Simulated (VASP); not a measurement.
# Mg9O8 (a cell with a defect) in VASP: notebook

The runs below take Mg9O8 (a cell with a defect) through single point, with PBE+D3(BJ).

Program: VASP 6.6.1. These are calculated values, not measurements. Logs are shortened: lines on timing, memory, paths and dates and some standing lists are left out, and cuts for length are marked.

## Step 1: The cell of the first run

The cell holds a defect, 17 atoms: a = 5.481 Å, b = 5.481 Å, c = 5.481 Å, α = 60.00°, β = 60.00°, γ = 60.00°.

## Step 2: Single point, PBE+D3(BJ)

INCAR reads:

```
SYSTEM = Mg9O8
  PREC = Accurate
  ENCUT = 520
  EDIFF = 1E-6
  ISMEAR = 0
  SIGMA = 0.02
  LREAL = .FALSE.
  LASPH = .TRUE.
  NELM = 120
  ALGO = Normal
  ISIF = 2
  LWAVE = .FALSE.
  LCHARG = .FALSE.
  GGA = PE
  IVDW = 12
  NBANDS = 47
  GGA_COMPAT = .FALSE.
```

KPOINTS reads:

```
Automatic mesh
0
G
  2 2 2
  0 0 0
```

POSCAR reads:

```
Mg9O8
1.0
    0.0000000000      3.8760000000      3.8760000000
    3.8760000000      0.0000000000      3.8760000000
    3.8760000000      3.8760000000      0.0000000000
Mg O
9 8
Direct
    0.0164534314     -0.0336048762      0.0298471362
    0.0128446852     -0.0075350877      0.4947536120
    0.0058844169      0.4971202270      0.0035113519
   -0.1189681373      0.5153347523      0.4826211300
    0.5207636739      0.0254158927     -0.0290575335
    0.5097653509     -0.0067300052      0.4990857843
    0.5034269866      0.5014267286      0.0042383901
    0.5327874097      0.4927056244      0.5028913829
    0.1950789474      0.5173108875      0.4796217750
    0.2520670795      0.2429638803      0.2628686791
    0.2574638803      0.2145719814      0.7817696078
    0.3238468782      0.7882999226      0.2079444014
    0.2664699432      0.7359057018      0.7423793860
    0.7488014706      0.2536126161      0.2599155057
    0.7683037926      0.2251458978      0.7710633385
    0.7222738648      0.7785323787      0.2176920795
    0.7614950980      0.7334752322      0.7536571207
```

Potentials or basis: VASP PAW PBE potentials, release 64 (Mg, O).

Started as:

```console
$ cat potpaw_PBE.64/Mg/POTCAR potpaw_PBE.64/O/POTCAR > POTCAR
$ mpirun -np 1 vasp_std > vasp.out
```

OUTCAR:

```text
SYSTEM = Mg9O8
   PREC = Accurate
   ENCUT = 520
   EDIFF = 1E-6
   ISMEAR = 0
   LREAL = .FALSE.
   LASPH = .TRUE.
   NELM = 120
   ISIF = 2
   GGA = PE
   IVDW = 12
 IVDW          = 12

 ion  position               nearest neighbor table
   1  0.016  0.966  0.030-  11 1.90  16 1.91  12 1.95  15 1.97  14 2.01  13 2.01   4 2.58   7 2.61
                             2 2.61   9 2.65   3 2.68   6 2.68   5 2.74   5 2.78   6 2.81   3 2.81
   2  0.013  0.992  0.495-  10 1.90  14 1.94  13 1.94  12 1.95  15 1.98  17 1.98   9 2.31   4 2.55
                             1 2.61   5 2.66   8 2.69   3 2.73   6 2.74   6 2.74   3 2.75   8 2.80
   3  0.006  0.497  0.004-  17 1.92  13 1.94  16 1.94  14 1.94  10 1.96  11 1.96   4 2.40   9 2.48
                             8 2.67   1 2.68   5 2.71   2 2.73   7 2.74   7 2.74   2 2.75   5 2.78
   4  0.881  0.515  0.483-  16 1.69  15 1.70   9 1.72   8 1.92  17 2.02  10 2.03   6 2.39   3 2.40
                             7 2.55   2 2.55   1 2.58  11 2.63  13 2.77  14 2.78   2 3.08   7 3.08
   5  0.521  0.025  0.971-  12 1.69  15 1.74  16 1.75  11 1.78  17 1.99  10 1.99   8 2.56   7 2.66
                             2 2.66   3 2.71   6 2.71   1 2.74   6 2.78   3 2.78   1 2.78   2 2.83
   6  0.510  0.993  0.499-  10 1.92  14 1.94  13 1.94  16 1.94  11 1.96  17 1.96   4 2.39   9 2.48
                             8 2.67   1 2.68   5 2.71   7 2.73   2 2.74   2 2.74   7 2.75   5 2.78
   7  0.503  0.501  0.004-  17 1.90  13 1.94  14 1.94  12 1.95  10 1.98  15 1.98   9 2.31   4 2.55
                             1 2.61   5 2.66   8 2.69   6 2.73   3 2.74   3 2.74   6 2.75   8 2.79
   8  0.533  0.493  0.503-   9 1.85  14 1.87  13 1.88  16 1.88   4 1.92  15 1.96  12 1.98  11 2.15
                             5 2.56   3 2.67   6 2.67   2 2.69   7 2.69   7 2.79   2 2.80   6 2.81
   9  0.195  0.517  0.480-  12 1.65  11 1.69   4 1.72   8 1.85  17 2.17  10 2.17   2 2.31   7 2.31
[... 8 lines left out ...]
  15  0.768  0.225  0.771-   4 1.70   5 1.74   8 1.96   1 1.97   2 1.98   7 1.98
  16  0.722  0.779  0.218-   4 1.69   5 1.75   8 1.88   1 1.91   3 1.94   6 1.94
  17  0.761  0.733  0.754-   7 1.90   3 1.92   6 1.96   2 1.98   5 1.99   4 2.02   9 2.17

 -----------------------------------------------------------------------------
|                                                                             |
|           W    W    AA    RRRRR   N    N  II  N    N   GGGG   !!!           |
|           W    W   A  A   R    R  NN   N  II  NN   N  G    G  !!!           |
|           W    W  A    A  R    R  N N  N  II  N N  N  G       !!!           |
|           W WW W  AAAAAA  RRRRR   N  N N  II  N  N N  G  GGG   !            |
|           WW  WW  A    A  R   R   N   NN  II  N   NN  G    G                |
|           W    W  A    A  R    R  N    N  II  N    N   GGGG   !!!           |
|                                                                             |
|     The distance between some ions is very small. Please check the          |
|     nearest-neighbor list in the OUTCAR file.                               |
|     I HOPE YOU KNOW WHAT YOU ARE DOING!                                     |
|                                                                             |
 -----------------------------------------------------------------------------

  LATTYP: Found a face centered cubic cell.
 ALAT       =     7.7520000000

  Lattice vectors:

 A1 = (   0.0000000000,   3.8760000000,   3.8760000000)
 A2 = (   3.8760000000,   0.0000000000,   3.8760000000)
 A3 = (   3.8760000000,   3.8760000000,   0.0000000000)

Analysis of symmetry for initial positions (statically):
=====================================================================
 Subroutine PRICEL returns:
 Original cell was already a primitive cell.

 Routine SETGRP: Setting up the symmetry group for a
 face centered cubic supercell.

 Subroutine GETGRP returns: Found  1 space group operations
 (whereof  1 operations were pure point group operations)
 out of a pool of 48 trial point group operations.

The static configuration has the point symmetry C_1 .

Analysis of symmetry for dynamics (positions and initial velocities):
=====================================================================
 Subroutine PRICEL returns:
 Original cell was already a primitive cell.

 Routine SETGRP: Setting up the symmetry group for a
 face centered cubic supercell.

 Subroutine GETGRP returns: Found  1 space group operations
 (whereof  1 operations were pure point group operations)
 out of a pool of 48 trial point group operations.

The dynamic configuration has the point symmetry C_1 .

 Subroutine INISYM returns: Found  1 space group operations
 (whereof  1 operations are pure point group operations),
 and found     1 'primitive' translations

----------------------------------------------------------------------------------------
[... 69 lines left out ...]

  Shift w.r.t. Gamma in fractional coordinates (k-lattice)
     0.000000000  0.000000000  0.000000000

 Subroutine IBZKPT returns following result:
 ===========================================

 Found      8 irreducible k-points:

 Following reciprocal coordinates:
            Coordinates               Weight
  0.000000  0.000000  0.000000      1.000000
  0.500000  0.000000  0.000000      1.000000
  0.000000  0.500000  0.000000      1.000000
  0.000000  0.000000  0.500000      1.000000
  0.500000  0.500000  0.500000      1.000000
  0.500000  0.500000  0.000000      1.000000
  0.000000  0.500000  0.500000      1.000000
  0.500000  0.000000  0.500000      1.000000
   k-points           NKPTS =      8   k-points in BZ     NKDIM =      8   number of bands    NBANDS=     47
   number of dos      NEDOS =    301   number of ions     NIONS =     17
   total plane-waves  NPLWV =  74088
   dimension x,y,z NGX =    42 NGY =   42 NGZ =   42
   dimension x,y,z NGXF=    84 NGYF=   84 NGZF=   84
   ions per type =               9   8
   NGX,Y,Z   is equivalent  to a cutoff of  12.74, 12.74, 12.74 a.u.
   NGXF,Y,Z  is equivalent  to a cutoff of  25.48, 25.48, 25.48 a.u.
 SYSTEM =  Mg9O8
   PREC   = accura    normal or accurate (medium, high low for compatibility)
   ISTART =      0    job   : 0-new  1-cont  2-samecut
   ICHARG =      2    charge: 1-file 2-atom 10-const
   ISPIN  =      1    spin polarized calculation?
   LNONCOLLINEAR =      F non collinear calculations
   LSORBIT =      F    spin-orbit coupling
   LASPH  =      T    aspherical Exc in radial PAW
   ENCUT  =  520.0 eV  38.22 Ry    6.18 a.u.  10.19 10.19 10.19*2*pi/ulx,y,z
   NELM   =    120;   NELMIN=  2; NELMDL= -5     # of ELM steps
   EDIFF  = 0.1E-05   stopping-criterion for ELM
   LREAL  =      F    real-space projection
   EDIFFG = 0.1E-04   stopping-criterion for IOM
   NSW    =      0    number of steps for IOM
   IBRION =     -1    ionic relax: 0-MD 1-quasi-New 2-CG
   NFREE  =      0    steps in history (QN), initial steepest desc. (CG)
   ISIF   =      2    stress and relaxation
   ISYM   =      2    0-nonsym 1-usesym 2-fastsym
   POTIM  = 0.5000    time-step for ionic-motion
   TEBEG  =    0.0;   TEEND  =   0.0 temperature during run
   PSTRESS=    0.0 pullay stress
   NELECT =      66.0000    total number of electrons
   NUPDOWN=      -1.0000    fix difference up-down
   EMIN   =  10.00;   EMAX   =-10.00  energy-range for DOS
   EFERMI =   0.00;   METHOD = LEGACY
   ISMEAR =     0;   SIGMA  =   0.02  broadening in eV -4-tet -1-fermi 0-gaus
   EFERMI_NEDOS =   21; number of points for ismear=-14 and -15
   IALGO  =     38    algorithm
   IMIX   =      4    mixing-type and parameters
     AMIX     =   0.40;   BMIX     =  1.00
     AMIX_MAG =   1.60;   BMIX_MAG =  1.00
  volume/ion in A,a.u.               =       6.85        46.23
  Fermi-wavevector in a.u.,A,eV,Ry     =   1.354760  2.560125 24.971789  1.835375
  Thomas-Fermi vector in A             =   2.481905
   LORBIT       =      0    0 simple, 1 ext, 2 COOP (PROOUT), +10 PAW based schemes
   GGA     = PE    functional components
   LHFCALC =     F    Hartree Fock is set to
   AEXX    =    0.0000 exact exchange contribution
   IVDW    =    12    specifies the selected vdW correction
   LEPSILON=     F    determine dielectric tensor
   LRPA    =     F    only Hartree local field effects (RPA)
 non-spin polarized calculation
 Gauss-broadening in eV      SIGMA  =   0.02
  energy-cutoff  :      520.00
  volume of cell :      116.46
 maximum number of plane-waves:      3142
 NGX is ok and might be reduce to    42

 number of electron      66.0000003 magnetization

 Free energy of the ion-electron system (eV)
  ---------------------------------------------------
  ext. energy  EPLUGINS =         0.00000000
  ---------------------------------------------------
  free energy    TOTEN  =       -62.84808905 eV

  energy without entropy =      -62.84663929  energy(sigma->0) =      -62.84736417

 E-fermi :  14.2763     XC(G=0): -12.7041

 val. band max:       14.2590331788   @ k =   0.5000   0.0000   0.5000
 cond. band min:      14.2969849713   @ k =   0.5000   0.5000   0.0000
 fundamental gap:      0.0379517925
 Fermi energy:        14.2763245282

 k-point     1 :       0.0000    0.0000    0.0000
  band No.  band energies     occupation
      1     -12.9907      2.00000
      2     -11.2888      2.00000
      3     -10.9979      2.00000
      4     -10.9349      2.00000
      5     -10.5704      2.00000
      6     -10.5582      2.00000
[... 373 lines left out ...]
     44      19.1302      0.00000
     45      19.5082      0.00000
 [bands above 45 left out]

------------------------ aborting loop because EDIFF is reached ----------------------------------------

 Edisp (eV)   -7.31440

 E8    (eV) :    -2.9094

  FORCE on cell =-STRESS in cart. coord.  units (eV):
  Direction    XX          YY          ZZ          XY          YZ          ZX
  --------------------------------------------------------------------------------------
  -------------------------------------------------------------------------------------
  Total      67.22889   104.88451   116.07168    -0.01346    11.62346    -0.00614
  in kB     924.87968  1442.91462  1596.81853    -0.18514   159.90603    -0.08450
  external pressure =     1321.54 kB  Pullay stress =        0.00 kB

 VOLUME and BASIS-vectors are now :
 -----------------------------------------------------------------------------
  energy-cutoff  :      520.00
  volume of cell :      116.46
      direct lattice vectors                 reciprocal lattice vectors
     0.000000000  3.876000000  3.876000000    -0.128998968  0.128998968  0.128998968
     3.876000000  0.000000000  3.876000000     0.128998968 -0.128998968  0.128998968
     3.876000000  3.876000000  0.000000000     0.128998968  0.128998968 -0.128998968

 POSITION                                       TOTAL-FORCE (eV/Angst)
 -----------------------------------------------------------------------------------
      3.86143      0.17946      3.80952        -0.000039     -0.039042     -0.000522
      5.76446      1.96745      3.89658        -0.009362      0.009773      0.004788
      1.94045      0.03642      1.94965         0.038521      0.007463      0.000032
      3.86808      5.28552      5.41232         0.010400      0.622532      0.588885
      3.86189      5.78185      2.11699         0.003867      0.010765      0.034078
      5.78437      3.91031      5.82576        -0.033398      0.004389      0.003748
[... 9 lines left out ...]
      3.86137      3.64331      5.81712        -0.003876     -0.110491      0.043327
      5.76412      5.87273      5.79450        -0.063757      0.014768      0.029908
 -----------------------------------------------------------------------------------
    total drift:                               -0.000153      0.000302     -0.000153

  FREE ENERGIE OF THE ION-ELECTRON SYSTEM (eV)
  ---------------------------------------------------
  free  energy   TOTEN  =       -70.1624933470 eV

  energy  without entropy=      -70.1610435891  energy(sigma->0) =      -70.16176847
```

Run time: 85 s. Hardware: 1 thread of Intel Xeon 8481C, shared host; peak memory 0.27 GiB.

Results:

| Property | Result |
| --- | --- |
| Free energy | -70.1625 eV |
| Pressure | 132.2 GPa |
| Largest force | 0.876 eV/Å |
| Band gap on the k mesh | zero (bands 33 and 34 overlap by 0.35 eV) |
| Dispersion energy per atom | -0.430 eV |

Forces on the atoms (eV/Å):
```
Mg   0.000 -0.039 -0.001
Mg  -0.009  0.010  0.005
Mg   0.039  0.007  0.000
Mg   0.010  0.623  0.589
Mg   0.004  0.011  0.034
Mg  -0.033  0.004  0.004
Mg   0.013  0.013  0.003
Mg  -0.006 -0.107 -0.092
Mg   0.003 -0.559 -0.675
O    0.065  0.016  0.032
O   -0.003  0.069 -0.025
O   -0.007 -0.036  0.080
O    0.021 -0.008  0.007
O   -0.022 -0.009  0.006
O   -0.006  0.103 -0.042
O   -0.004 -0.110  0.043
O   -0.064  0.015  0.030
```

Caveat: the k points lie up to 0.70 Å⁻¹ apart; atoms lie so close that the PAW spheres overlap strongly, which falsifies energies and pressures.

## Step 3: Single point, PBE+D3(BJ)

INCAR reads:

```
PREC     = Accurate       # precision mode
ENCUT    = 520            # plane-wave cutoff, eV
EDIFF    = 1E-6           # SCF threshold, eV
ISMEAR   = 0              # smearing method
SIGMA    = 0.02           # smearing width, eV
LREAL    = F              # projectors in reciprocal space
LASPH    = T              # aspherical terms in the spheres
NELM     = 120            # most SCF steps
ALGO     = Normal         # electronic algorithm
ISIF     = 2              # what is computed and relaxed
LWAVE    = F              # write WAVECAR
LCHARG   = F              # write CHGCAR
GGA      = PE             # functional
IVDW     = 12             # dispersion correction
NBANDS   = 47             # bands
GGA_COMPAT= F
```

KPOINTS reads:

```
Automatic mesh
0
Gamma
  2 2 2
```

POSCAR reads:

```
Mg9O8
1.0
    0.0000000000      3.8760000000      3.8760000000
    3.8760000000      0.0000000000      3.8760000000
    3.8760000000      3.8760000000      0.0000000000
Mg O
9 8
Direct
    0.0147235552     -0.0246304180      0.0231791796
    0.0137063983     -0.0212074303      0.4940895253
    0.0013770640      0.4984588493      0.0006048762
   -0.1312786378      0.5521803406      0.5316682147
    0.5224832301      0.0195394737     -0.0198392673
    0.5039045408     -0.0218054696      0.5105534056
    0.5155410217      0.5054886481     -0.0248748710
    0.5198506192      0.5055443756      0.5125882353
    0.2803284314      0.4353480392      0.4063725490
    0.2618610681      0.2338412023      0.2454394995
    0.2616286120      0.2241812436      0.7764500774
    0.3187603199      0.7788676471      0.2075807534
    0.2503782250      0.7455415377      0.7543710010
    0.7321386739      0.2555930083      0.2621735036
    0.7723918989      0.2268052116      0.7562174923
    0.7353929309      0.7663199174      0.2282249742
    0.7375545666      0.7598541022      0.7690050310
```

Potentials or basis: VASP PAW PBE potentials, release 64 (Mg, O).

Started as:

```console
$ cat potpaw_PBE.64/Mg/POTCAR potpaw_PBE.64/O/POTCAR > POTCAR
$ mpirun -np 1 vasp_std > vasp.out
```

Run time: 65 s. Hardware: 1 thread of Intel Xeon 8481C, shared host; peak memory 0.27 GiB.

It converged, with:

- Free energy: -71.7385 eV
- Pressure: 131.2 GPa
- Largest force: 0.815 eV/Å
- Band gap on the k mesh: zero (bands 33 and 34 overlap by 0.30 eV)
- Dispersion energy per atom: -0.430 eV

Forces on the atoms (eV/Å):
```
Mg   0.019 -0.049  0.043
Mg  -0.065  0.016 -0.072
Mg   0.043 -0.057 -0.005
Mg   0.318  0.502  0.457
Mg   0.035  0.067 -0.013
Mg  -0.016  0.046 -0.153
Mg  -0.044 -0.101  0.057
Mg   0.132 -0.109 -0.100
Mg  -0.805 -0.091 -0.083
O   -0.167 -0.076 -0.050
O    0.094  0.031  0.023
O    0.014 -0.082 -0.037
O    0.172 -0.038 -0.036
O    0.053 -0.093 -0.087
O   -0.093 -0.011  0.009
O   -0.002  0.084  0.002
O    0.315 -0.038  0.047
```

Stress tensor (GPa, compression positive):
```
119.85  -3.10  -5.77
 -3.10 128.67   7.69
 -5.77   7.69 144.96
```

Levels at points of the mesh, in eV from the Fermi level:
| k point | band 29 | band 30 | band 31 | band 32 | band 33 | band 34 | band 35 | band 36 | band 37 | band 38 |
| --- | --- | --- | --- | --- | --- | --- | --- | --- | --- | --- |
| (0.00, 0.00, 0.00) | -8.70 | -8.14 | -7.96 | -7.58 | -1.65 | -0.25 | 0.39 | 0.53 | 0.84 | 0.91 |
| (0.50, 0.00, 0.00) | -8.94 | -8.88 | -8.37 | -8.11 | -0.06 | 0.84 | 1.59 | 1.77 | 1.86 | 2.51 |
| (0.00, 0.50, 0.00) | -9.01 | -8.85 | -8.01 | -7.69 | -0.58 | 0.71 | 0.90 | 1.77 | 2.08 | 2.64 |
| (0.00, 0.00, 0.50) | -8.83 | -8.61 | -8.27 | -7.79 | -0.46 | 0.48 | 1.22 | 1.83 | 1.94 | 2.62 |
| (0.50, 0.50, 0.50) | -8.88 | -8.61 | -8.27 | -7.79 | -0.43 | 0.46 | 1.30 | 1.84 | 1.94 | 2.58 |
| (0.50, 0.50, 0.00) | -9.04 | -8.77 | -8.37 | -8.25 | 0.05 | 1.23 | 2.04 | 2.16 | 2.67 | 2.93 |
| (0.00, 0.50, 0.50) | -9.11 | -8.94 | -8.48 | -7.93 | -0.07 | 1.27 | 1.91 | 1.99 | 2.85 | 2.95 |
| (0.50, 0.00, 0.50) | -9.14 | -8.93 | -8.48 | -7.93 | -0.05 | 1.30 | 1.90 | 2.15 | 2.68 | 3.05 |

Caveat: the k points lie up to 0.70 Å⁻¹ apart.

The gap in the log of VASP goes by the Fermi energy; the results here count the filled bands.